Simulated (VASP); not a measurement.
V: relaxation of cell and atoms with PBEsol

The system is V.

```
V
1.0
    -1.51435    1.51435    1.51435
     1.51435   -1.51435    1.51435
     1.51435    1.51435   -1.51435
V
1
Direct
  0.00000 0.00000 0.00000
```

| Quantity | Value |
| --- | --- |
| Program | VASP 6.6.1 |
| Task | relaxation of cell and atoms |
| Functional | PBEsol |
| Potentials or basis | VASP PAW PBE potentials, release 64 (V_sv) |
| Cutoff | 600 eV |
| k mesh | 12 × 12 × 12 |
| Occupations | fermi-dirac, width 0.05 eV |
| Spin | collinear spin, ferromagnetic start |
| Starting moments | [2.0] μB |
| Target pressure | 10 GPa |
| Dipole correction | no |
| Further INCAR settings | ALGO = Normal; EDIFF = 1e-07; IBRION = 2; EDIFFG = -0.01; NSW = 60; ISIF = 3 |

```yaml
Relaxed_volume: 12.34 Å³/atom
Relaxed_cell: a = 2.521 Å, b = 2.521 Å, c = 2.521 Å, α = 109.47°, β = 109.47°, γ = 109.47°
Space_group_after_relaxing_to_0.1_Å: Im-3m (No. 229)
Energy_change_on_relaxing_the_run_minimises_the_enthalpy: -18.9 meV/atom
Ionic_steps: 7
Pressure_after_relaxing: 10.0 GPa
Net_moment: 0.00 μB per cell
Valence_electrons_inside_the_program's_atomic_spheres: V 11.83
```

The path:
```tsv
step	energy change (eV)	largest force (eV/Å)	pressure (GPa)	volume (Å³)
1	0.0000	0.0000	-11.93	13.89
2	0.3852	0.0000	64.35	10.41
3	-0.0225	0.0000	8.87	12.40
4	-0.0195	0.0000	9.81	12.35
5	-0.0177	0.0000	10.35	12.32
6	-0.0203	0.0000	9.56	12.36
7	-0.0189	0.0000	10.00	12.34
```

Final structure:
```
CELL_PARAMETERS angstrom
-1.45574 1.45574 1.45574
1.45574 -1.45574 1.45574
1.45574 1.45574 -1.45574
ATOMIC_POSITIONS crystal
V 0.00000 0.00000 0.00000
```

Levels at points of the mesh, in eV from the Fermi level:
Spin up:
```csv
k point,band 2,band 3,band 4,band 5,band 6,band 7,band 8,band 9,band 10,band 11
"(0.00, 0.00, 0.00)",-36.60,-36.60,-36.60,-6.77,0.43,0.43,0.43,2.67,2.67,21.16
"(0.50, 0.00, 0.00)",-37.80,-36.97,-36.62,-3.50,-1.31,1.99,2.70,3.10,4.65,11.33
"(0.50, 0.50, 0.50)",-37.41,-37.41,-37.41,-3.44,-3.44,4.20,4.20,4.20,11.04,11.04
```
Spin down:
| k point | band 3 | band 4 | band 5 | band 6 | band 7 | band 8 | band 9 | band 10 |
| --- | --- | --- | --- | --- | --- | --- | --- | --- |
| (0.00, 0.00, 0.00) | -36.60 | -36.60 | -6.77 | 0.43 | 0.43 | 0.43 | 2.67 | 2.67 |
| (0.50, 0.00, 0.00) | -36.97 | -36.62 | -3.50 | -1.31 | 1.99 | 2.70 | 3.10 | 4.65 |
| (0.50, 0.50, 0.50) | -37.41 | -37.41 | -3.44 | -3.44 | 4.20 | 4.20 | 4.20 | 11.04 |

Run time: 46 s on 1 thread of Intel(R) Xeon(R) 6975P-C (Granite Rapids), on a shared host, peak memory 0.17 GiB.

Caveat: the cell is relaxed towards a set pressure, so the run minimises the enthalpy, not the energy; the moments typed at the start vanished in this run; the PAW data sets were made with another functional, which shifts forces and pressure a little.
